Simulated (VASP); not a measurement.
# Pt (Fm-3m) in VASP: a series of runs

The runs below take Pt through relaxation of cell and atoms, single point, with PBEsol+D3(BJ).

Everything below comes from runs of VASP 6.6.1. Logs are shortened: lines on timing, memory, paths and dates and some standing lists are left out, and cuts for length are marked.

### 1 The cell of the first run

Symmetry: Fm-3m, No. 225, cubic system. Conventional cell: a = 3.879 Å, b = 3.879 Å, c = 3.879 Å, α = 90.00°, β = 90.00°, γ = 90.00°. Pt (site symmetry m-3m) has 12 Pt at 2.74 Å within 3.6 Å.

### 2 Relaxation of cell and atoms, PBEsol+D3(BJ)

The input, INCAR:

```
SYSTEM = Pt
ALGO = Normal
EDIFF = 1E-7
EDIFFG = -0.002
ENCUT = 500
GGA = PS
GGA_COMPAT = .False.
IBRION = 2
ISIF = 3
ISMEAR = 0
IVDW = 12
LASPH = .True.
LCHARG = .False.
LREAL = .False.
LWAVE = .False.
NELM = 120
NELMIN = 4
NSW = 100
PREC = Accurate
SIGMA = 0.1
```

The input, KPOINTS:

```
k-points
0
Gamma
  18 18 18
  0 0 0
```

The input, POSCAR:

```
Pt
1.0
    0.0000000000      1.9396263483      1.9396263483
    1.9396263483      0.0000000000      1.9396263483
    1.9396263483      1.9396263483      0.0000000000
Pt
1
Direct
    0.0000000000      0.0000000000      0.0000000000
```

Potentials or basis: VASP PAW PBE potentials, release 64 (Pt).

Command:

```bash
cat potpaw_PBE.64/Pt/POTCAR > POTCAR
mpirun -np 1 vasp_std > vasp.out
```

OUTCAR:

```text
SYSTEM = Pt
   EDIFF = 1E-7
   EDIFFG = -0.002
   ENCUT = 500
   GGA = PS
   IBRION = 2
   ISIF = 3
   ISMEAR = 0
   IVDW = 12
   LASPH = .True.
   LREAL = .False.
   NELM = 120
   NELMIN = 4
   NSW = 100
   PREC = Accurate
 IVDW          = 12

 ion  position               nearest neighbor table
   1  0.000  0.000  0.000-

  LATTYP: Found a face centered cubic cell.
 ALAT       =     3.8792526966

  Lattice vectors:

 A1 = (   0.0000000000,   1.9396263483,   1.9396263483)
 A2 = (   1.9396263483,   0.0000000000,   1.9396263483)
 A3 = (   1.9396263483,   1.9396263483,   0.0000000000)

Analysis of symmetry for initial positions (statically):
=====================================================================
 Subroutine PRICEL returns:
 Original cell was already a primitive cell.

 Routine SETGRP: Setting up the symmetry group for a
 face centered cubic supercell.

 Subroutine GETGRP returns: Found 48 space group operations
 (whereof 48 operations were pure point group operations)
 out of a pool of 48 trial point group operations.

The static configuration has the point symmetry O_h .

Analysis of symmetry for dynamics (positions and initial velocities):
=====================================================================
 Subroutine PRICEL returns:
 Original cell was already a primitive cell.

 Routine SETGRP: Setting up the symmetry group for a
 face centered cubic supercell.

 Subroutine GETGRP returns: Found 48 space group operations
 (whereof 48 operations were pure point group operations)
 out of a pool of 48 trial point group operations.

The dynamic configuration has the point symmetry O_h .

 Subroutine INISYM returns: Found 48 space group operations
 (whereof 48 operations are pure point group operations),
 and found     1 'primitive' translations

----------------------------------------------------------------------------------------

                                     Primitive cell

  volume of cell :      14.5943

  direct lattice vectors                    reciprocal lattice vectors
     0.000000000  1.939626348  1.939626348    -0.257781609  0.257781609  0.257781609
     1.939626348  0.000000000  1.939626348     0.257781609 -0.257781609  0.257781609
     1.939626348  1.939626348  0.000000000     0.257781609  0.257781609 -0.257781609

  length of vectors
     2.743045888  2.743045888  2.743045888     0.446490843  0.446490843  0.446490843

  position of ions in fractional coordinates (direct lattice)
     0.000000000  0.000000000  0.000000000

  ion indices of the primitive-cell ions
   primitive index   ion index
                 1           1

----------------------------------------------------------------------------------------

 KPOINTS: k-points

Automatic generation of k-mesh.
 Grid dimensions read from file:
 generate k-points for:   18   18   18

 Generating k-lattice:

  Cartesian coordinates                     Fractional coordinates (reciprocal lattice)
    -0.014321200  0.014321200  0.014321200     0.055555556  0.000000000  0.000000000
     0.014321200 -0.014321200  0.014321200     0.000000000  0.055555556  0.000000000
     0.014321200  0.014321200 -0.014321200     0.000000000  0.000000000  0.055555556

  Length of vectors
     0.024805047  0.024805047  0.024805047

  Shift w.r.t. Gamma in fractional coordinates (k-lattice)
     0.000000000  0.000000000  0.000000000

 Subroutine IBZKPT returns following result:
 ===========================================

 Found    195 irreducible k-points:

 Following reciprocal coordinates:
            Coordinates               Weight
  0.000000  0.000000  0.000000      1.000000
  0.055556  0.000000  0.000000      8.000000
  0.111111  0.000000  0.000000      8.000000
  0.166667  0.000000  0.000000      8.000000
  0.222222  0.000000  0.000000      8.000000
  0.277778  0.000000  0.000000      8.000000
[... 16 lines left out ...]
 -0.277778  0.055556  0.000000     24.000000
 -0.222222  0.055556  0.000000     24.000000
 [... further k-points ...]
   k-points           NKPTS =    195   k-points in BZ     NKDIM =    195   number of bands    NBANDS=      9
   number of dos      NEDOS =    301   number of ions     NIONS =      1
   total plane-waves  NPLWV =   8000
   dimension x,y,z NGX =    20 NGY =   20 NGZ =   20
   dimension x,y,z NGXF=    40 NGYF=   40 NGZF=   40
   ions per type =               1
   NGX,Y,Z   is equivalent  to a cutoff of  12.12, 12.12, 12.12 a.u.
   NGXF,Y,Z  is equivalent  to a cutoff of  24.24, 24.24, 24.24 a.u.
 SYSTEM =  Pt
   PREC   = accura    normal or accurate (medium, high low for compatibility)
   ISTART =      0    job   : 0-new  1-cont  2-samecut
   ICHARG =      2    charge: 1-file 2-atom 10-const
   ISPIN  =      1    spin polarized calculation?
   LNONCOLLINEAR =      F non collinear calculations
   LSORBIT =      F    spin-orbit coupling
   LASPH  =      T    aspherical Exc in radial PAW
   ENCUT  =  500.0 eV  36.75 Ry    6.06 a.u.   5.00  5.00  5.00*2*pi/ulx,y,z
   NELM   =    120;   NELMIN=  4; NELMDL= -5     # of ELM steps
   EDIFF  = 0.1E-06   stopping-criterion for ELM
   LREAL  =      F    real-space projection
   EDIFFG = -.2E-02   stopping-criterion for IOM
   NSW    =    100    number of steps for IOM
   IBRION =      2    ionic relax: 0-MD 1-quasi-New 2-CG
   NFREE  =      1    steps in history (QN), initial steepest desc. (CG)
   ISIF   =      3    stress and relaxation
   ISYM   =      2    0-nonsym 1-usesym 2-fastsym
   POTIM  = 0.5000    time-step for ionic-motion
   TEBEG  =    0.0;   TEEND  =   0.0 temperature during run
   PSTRESS=    0.0 pullay stress
   NELECT =      10.0000    total number of electrons
   NUPDOWN=      -1.0000    fix difference up-down
   EMIN   =  10.00;   EMAX   =-10.00  energy-range for DOS
   EFERMI =   0.00;   METHOD = LEGACY
   ISMEAR =     0;   SIGMA  =   0.10  broadening in eV -4-tet -1-fermi 0-gaus
   EFERMI_NEDOS =   21; number of points for ismear=-14 and -15
   IALGO  =     38    algorithm
   IMIX   =      4    mixing-type and parameters
     AMIX     =   0.40;   BMIX     =  1.00
     AMIX_MAG =   1.60;   BMIX_MAG =  1.00
  volume/ion in A,a.u.               =      14.59        98.49
  Fermi-wavevector in a.u.,A,eV,Ry     =   1.443267  2.727380 28.341213  2.083020
  Thomas-Fermi vector in A             =   2.561694
   LORBIT       =      0    0 simple, 1 ext, 2 COOP (PROOUT), +10 PAW based schemes
   GGA     = PS    functional components
   LHFCALC =     F    Hartree Fock is set to
   AEXX    =    0.0000 exact exchange contribution
   IVDW    =    12    specifies the selected vdW correction
   LEPSILON=     F    determine dielectric tensor
   LRPA    =     F    only Hartree local field effects (RPA)
 conjugate gradient relaxation of ions
 non-spin polarized calculation
 Gauss-broadening in eV      SIGMA  =   0.10
  energy-cutoff  :      500.00
  volume of cell :       14.59
 maximum number of plane-waves:       388
   NGX =  9   NGY =  9   NGZ =  9

--------------------------------------- Ionic step        1  -------------------------------------------

 number of electron      10.0000000 magnetization

 Free energy of the ion-electron system (eV)
  ---------------------------------------------------
  ext. energy  EPLUGINS =         0.00000000
  ---------------------------------------------------
  free energy    TOTEN  =        -6.95381652 eV

  energy without entropy =       -6.94370271  energy(sigma->0) =       -6.94875962

------------------------ aborting loop because EDIFF is reached ----------------------------------------

 Edisp (eV)   -0.77411

 E8    (eV) :    -0.5293

  FORCE on cell =-STRESS in cart. coord.  units (eV):
  Direction    XX          YY          ZZ          XY          YZ          ZX
  --------------------------------------------------------------------------------------
  -------------------------------------------------------------------------------------
  Total       0.02661     0.02661     0.02661    -0.00000     0.00000    -0.00000
  in kB       2.92090     2.92090     2.92090    -0.00000     0.00000    -0.00000
  external pressure =        2.92 kB  Pullay stress =        0.00 kB

 VOLUME and BASIS-vectors are now :
 -----------------------------------------------------------------------------
  energy-cutoff  :      500.00
  volume of cell :       14.59
      direct lattice vectors                 reciprocal lattice vectors
     0.000000000  1.939626348  1.939626348    -0.257781609  0.257781609  0.257781609
     1.939626348  0.000000000  1.939626348     0.257781609 -0.257781609  0.257781609
     1.939626348  1.939626348  0.000000000     0.257781609  0.257781609 -0.257781609
[... 40 lines left out ...]
 POSITION                                       TOTAL-FORCE (eV/Angst)
 -----------------------------------------------------------------------------------
      1.94212      0.00000      1.94212        -0.000000     -0.000000      0.000000
 -----------------------------------------------------------------------------------
    total drift:                               -0.000000      0.000000     -0.000000

  FREE ENERGIE OF THE ION-ELECTRON SYSTEM (eV)
  ---------------------------------------------------
  free  energy   TOTEN  =        -7.7278106961 eV

  energy  without entropy=       -7.7176286099  energy(sigma->0) =       -7.72271965

--------------------------------------- Ionic step        3  -------------------------------------------

 number of electron      10.0000000 magnetization

 Free energy of the ion-electron system (eV)
  ---------------------------------------------------
  ext. energy  EPLUGINS =         0.00000000
  ---------------------------------------------------
  free energy    TOTEN  =        -6.95451200 eV

  energy without entropy =       -6.94438268  energy(sigma->0) =       -6.94944734

 E-fermi :  11.7266     XC(G=0): -13.8182

 val. band max:       11.7225998388   @ k =  -0.3889   0.3889   0.1667
 cond. band min:      11.7273056467   @ k =  -0.3333   0.3889   0.1111
 fundamental gap:      0.0047058079
 Fermi energy:        11.7265865392

 k-point     1 :       0.0000    0.0000    0.0000
  band No.  band energies     occupation
      1       1.0602      2.00000
      2       7.7142      2.00000
      3       7.7142      2.00000
      4       7.7142      2.00000
      5      10.0095      2.00000
      6      10.0095      2.00000
      7      26.2514      0.00000
      8      31.3911      0.00000
      9      31.3911      0.00000

 k-point     2 :       0.0556    0.0000    0.0000
  band No.  band energies     occupation
      1       1.1888      2.00000
      2       7.6540      2.00000
      3       7.7665      2.00000
      4       7.7665      2.00000
      5       9.9788      2.00000
      6       9.9788      2.00000
      7      26.4579      0.00000
      8      30.7141      0.00000
      9      31.5934      0.00000
[... 253 lines left out ...]
 k-point    24 :      -0.2222    0.0556    0.0000
  band No.  band energies     occupation
      1       3.1635      2.00000
      2       7.1853      2.00000
      3       8.1264      2.00000
      4       8.1988      2.00000
      5       9.7914      2.00000
      6      10.5148      2.00000
      7      25.5323      0.00000
      8      28.3279      0.00000
      9      33.0839      0.00000

 [... further k-points ...]

------------------------ aborting loop because EDIFF is reached ----------------------------------------

 Edisp (eV)   -0.77343

 E8    (eV) :    -0.5288

  FORCE on cell =-STRESS in cart. coord.  units (eV):
  Direction    XX          YY          ZZ          XY          YZ          ZX
  --------------------------------------------------------------------------------------
  -------------------------------------------------------------------------------------
  Total       0.00043     0.00043     0.00043    -0.00000    -0.00000     0.00000
  in kB       0.04722     0.04722     0.04722    -0.00000    -0.00000     0.00000
  external pressure =        0.05 kB  Pullay stress =        0.00 kB

 VOLUME and BASIS-vectors are now :
 -----------------------------------------------------------------------------
  energy-cutoff  :      500.00
  volume of cell :       14.61
      direct lattice vectors                 reciprocal lattice vectors
    -0.000000000  1.940192119  1.940192119    -0.257706438  0.257706438  0.257706438
     1.940192119  0.000000000  1.940192119     0.257706438 -0.257706438  0.257706438
     1.940192119  1.940192119 -0.000000000     0.257706438  0.257706438 -0.257706438

 POSITION                                       TOTAL-FORCE (eV/Angst)
 -----------------------------------------------------------------------------------
      0.00000      0.00000      0.00000         0.000000     -0.000000     -0.000000
 -----------------------------------------------------------------------------------
    total drift:                               -0.000000      0.000000      0.000000

  FREE ENERGIE OF THE ION-ELECTRON SYSTEM (eV)
  ---------------------------------------------------
  free  energy   TOTEN  =        -7.7279374181 eV

  energy  without entropy=       -7.7178080954  energy(sigma->0) =       -7.72287276

 reached required accuracy - stopping structural energy minimisation
```

Wall time 44 s (1 thread of Intel Xeon 8481C, shared host); peak memory 0.16 GiB.

Results:

```
Free energy                           : -7.7279 eV
Relaxed volume                        : 14.61 Å³/atom
Relaxed cell                          : a = 2.744 Å, b = 2.744 Å, c = 2.744 Å, α = 60.00°, β = 60.00°, γ = 60.00°
Space group after relaxing (to 0.1 Å) : Fm-3m (No. 225)
Energy gained by relaxing             : 0.0 meV/atom
Ionic steps                           : 3
Pressure after relaxing               : 0.0 GPa
Band gap on the k mesh                : zero (bands 5 and 6 overlap by 2.36 eV)
Dispersion energy per atom            : -0.773 eV
```

Final structure:
```cif
data_structure
_symmetry_space_group_name_H-M 'P 1'
_symmetry_Int_Tables_number 1
_cell_length_a 2.7438
_cell_length_b 2.7438
_cell_length_c 2.7438
_cell_angle_alpha 60.000
_cell_angle_beta 60.000
_cell_angle_gamma 60.000
_cell_volume 14.61
loop_
_atom_site_label
_atom_site_type_symbol
_atom_site_fract_x
_atom_site_fract_y
_atom_site_fract_z
_atom_site_occupancy
Pt1 Pt 0.00000 0.00000 0.00000 1
```

Caveat: the PAW data sets were made with another functional, which shifts forces and pressure a little; spin-orbit coupling is left out, which moves the levels of the heavy elements.

### 3 Single point, PBEsol+D3(BJ)

The input, INCAR:

```
PREC = Accurate
ENCUT = 500
EDIFF = 1E-6
ISMEAR = 0
SIGMA = 0.1
LREAL = False
LASPH = True
NELM = 120
ALGO = Normal
ISIF = 2
LWAVE = False
LCHARG = False
GGA = PS
IVDW = 12
NBANDS = 11
GGA_COMPAT = False
```

The input, KPOINTS:

```
regular mesh
0
Gamma
  8 8 8
```

POSCAR is that of step 2.

Potentials or basis: VASP PAW PBE potentials, release 64 (Pt).

Command:

```bash
cat potpaw_PBE.64/Pt/POTCAR > POTCAR
mpirun -np 1 vasp_std > vasp.out
```

OUTCAR:

```text
PREC = Accurate
   ENCUT = 500
   EDIFF = 1E-6
   ISMEAR = 0
   LREAL = False
   LASPH = True
   NELM = 120
   ISIF = 2
   GGA = PS
   IVDW = 12
 IVDW          = 12

 ion  position               nearest neighbor table
   1  0.000  0.000  0.000-

  LATTYP: Found a face centered cubic cell.
 ALAT       =     3.8792526966

  Lattice vectors:

 A1 = (   0.0000000000,   1.9396263483,   1.9396263483)
 A2 = (   1.9396263483,   0.0000000000,   1.9396263483)
 A3 = (   1.9396263483,   1.9396263483,   0.0000000000)
[... 514 lines left out ...]
     11      38.2862      0.00000

 [... further k-points ...]

------------------------ aborting loop because EDIFF is reached ----------------------------------------

 Edisp (eV)   -0.77411

 E8    (eV) :    -0.5293

  FORCE on cell =-STRESS in cart. coord.  units (eV):
  Direction    XX          YY          ZZ          XY          YZ          ZX
  --------------------------------------------------------------------------------------
  -------------------------------------------------------------------------------------
  Total      -0.02998    -0.02998    -0.02998    -0.00000     0.00000     0.00000
  in kB      -3.29069    -3.29069    -3.29069    -0.00000     0.00000     0.00000
  external pressure =       -3.29 kB  Pullay stress =        0.00 kB

 VOLUME and BASIS-vectors are now :
 -----------------------------------------------------------------------------
  energy-cutoff  :      500.00
  volume of cell :       14.59
      direct lattice vectors                 reciprocal lattice vectors
     0.000000000  1.939626348  1.939626348    -0.257781609  0.257781609  0.257781609
     1.939626348  0.000000000  1.939626348     0.257781609 -0.257781609  0.257781609
     1.939626348  1.939626348  0.000000000     0.257781609  0.257781609 -0.257781609

 POSITION                                       TOTAL-FORCE (eV/Angst)
 -----------------------------------------------------------------------------------
      0.00000      0.00000      0.00000         0.000000      0.000000      0.000000
 -----------------------------------------------------------------------------------
    total drift:                               -0.000000      0.000000      0.000000

  FREE ENERGIE OF THE ION-ELECTRON SYSTEM (eV)
  ---------------------------------------------------
  free  energy   TOTEN  =        -7.7207693020 eV

  energy  without entropy=       -7.7124486340  energy(sigma->0) =       -7.71660897
```

stdout:

```text
POSCAR found type information on POSCAR Pt
 POSCAR found :  1 types and       1 ions
 scaLAPACK will be used
 -----------------------------------------------------------------------------
|                                                                             |
|                                                                             |
|     You enforced a specific xc type in the INCAR file but a different       |
|     I HOPE YOU KNOW WHAT YOU ARE DOING!                                     |
|                                                                             |
 -----------------------------------------------------------------------------

 LDA part: xc-table for (Slater+PW92), standard interpolation
 POSCAR, INCAR and KPOINTS ok, starting setup
 FFT: planning ... GRIDC
 FFT: planning ... GRID_SOFT
 FFT: planning ... GRID
 WAVECAR not read
 entering main loop
```

It took 4.2 s on 1 thread of Intel Xeon 8481C, shared host; peak memory 0.14 GiB.

Results:

```yaml
Free_energy: -7.7208 eV
Pressure: -0.3 GPa
Band_gap_on_the_k_mesh: zero (bands 5 and 6 overlap by 2.35 eV)
Dispersion_energy_per_atom: -0.774 eV
```

Caveat: the PAW data sets were made with another functional, which shifts forces and pressure a little; spin-orbit coupling is left out, which moves the levels of the heavy elements.

The gap in the log of VASP goes by the Fermi energy; the results here count the filled bands.